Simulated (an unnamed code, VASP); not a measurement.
## One calculation of SiC, two programs

POSCAR

```
SiC
1.0
    0.0000000000      2.0400013008      2.0400013008
    2.0400013008      0.0000000000      2.0400013008
    2.0400013008      2.0400013008      0.0000000000
Si C
1 1
Direct
    0.0000000000      0.0000000000      0.0000000000
    0.5000000000      0.5000000000      0.5000000000
```

File INCAR.step1:

```
SYSTEM = SiC
PREC     = Accurate       ! precision mode
ENCUT    = 520            ! plane-wave cutoff, eV
EDIFF    = 1E-5           ! SCF threshold, eV
ISMEAR   = 0              ! smearing method
SIGMA    = 0.05           ! smearing width, eV
LREAL    = .False.        ! projectors in reciprocal space
LASPH    = .True.         ! aspherical terms in the spheres
NELM     = 80             ! most SCF steps
ALGO     = Normal         ! electronic algorithm
ISIF     = 2              ! what is computed and relaxed
LWAVE    = .True.         ! write WAVECAR
LCHARG   = .False.        ! write CHGCAR
NBANDS   = 11             ! bands
GGA      = PE             ! functional
```

INCAR.step2

```
SYSTEM = SiC
PREC     = Accurate       ! precision mode
ENCUT    = 520            ! plane-wave cutoff, eV
EDIFF    = 1E-6           ! SCF threshold, eV
ISMEAR   = 0              ! smearing method
SIGMA    = 0.05           ! smearing width, eV
LREAL    = .False.        ! projectors in reciprocal space
LASPH    = .True.         ! aspherical terms in the spheres
NELM     = 80             ! most SCF steps
ALGO     = Normal         ! electronic algorithm
ISIF     = 2              ! what is computed and relaxed
LWAVE    = .False.        ! write WAVECAR
LCHARG   = .False.        ! write CHGCAR
GGA      = PE             ! functional
LHFCALC  = .True.         ! exact exchange
AEXX     = 0.25           ! exact-exchange fraction
PRECFOCK = Normal       
NBANDS   = 11             ! bands
ISTART   = 1
```

Contents of KPOINTS:

```
regular mesh
0
Gamma
  10 10 10
  0 0 0
```

Input for the unnamed code:

```yaml
crystal:
  lattice:
    - [0.0, 2.0400013008, 2.0400013008]
    - [2.0400013008, 0.0, 2.0400013008]
    - [2.0400013008, 2.0400013008, 0.0]
  atoms:
    - { symbol: Si, position: [0.0, 0.0, 0.0] }
    - { symbol: C, position: [0.5, 0.5, 0.5] }
scf:
  occupations: { method: gaussian, width: 0.05 }
output:
  forces: true
  stress: true
  eigenvalues: true
  write_density: true
  write_potential: true
  elf: true
  volumetric_format: npy
hamiltonian:
  xc: pbe0
basis:
  ecutwfc: 560
kpoints:
  mp_grid: { grid: [10, 10, 10] }
```

Alike in both runs: task single point; functional PBE0; k mesh 10 × 10 × 10; occupations gaussian, width 0.05 eV; no spin polarisation.

|  | VASP | unnamed code |
| --- | --- | --- |
| version | VASP 6.6.1 | unnamed code |
| potentials or method | VASP PAW PBE potentials, release 64 (Si, C) | scalar-relativistic, plane waves, PAW |
| plane-wave cutoff (eV) | 520 | 560 |
| valence electrons in the cell | 8 | 8 |

|  | VASP | unnamed code | unnamed code less VASP |
| --- | --- | --- | --- |
| gap on the k mesh at the Fermi level (eV) | none | none | - |
| pressure (GPa) | -15.1 | -15.0 | +0.12 |

A gap of «none» marks a metal or a gap that the smearing closes. The unnamed code's warnings: filled band counts differ across k points, stress exchange threshold loose, stress scf threshold loose.

Cost of the runs:

|  | unnamed code | VASP |
| --- | --- | --- |
| wall time | 9.6 s | not given |
| run on | 8 threads | 1 core |
| processor | Arm Neoverse V2 | virtual AMD Turin |
| launch command | `dft run input.yaml --threads 8 --pin off --max-ram 16384MiB --backend cpu --events-out ev --progress --plain --runs-dir out` | `mpirun -np 1 vasp_std > vasp.out` |

Each run was timed once on a host shared with other jobs, which can slow it. A run may also have computed things that aren't shown. The unnamed code was a development build. These times show the scale of the cost.
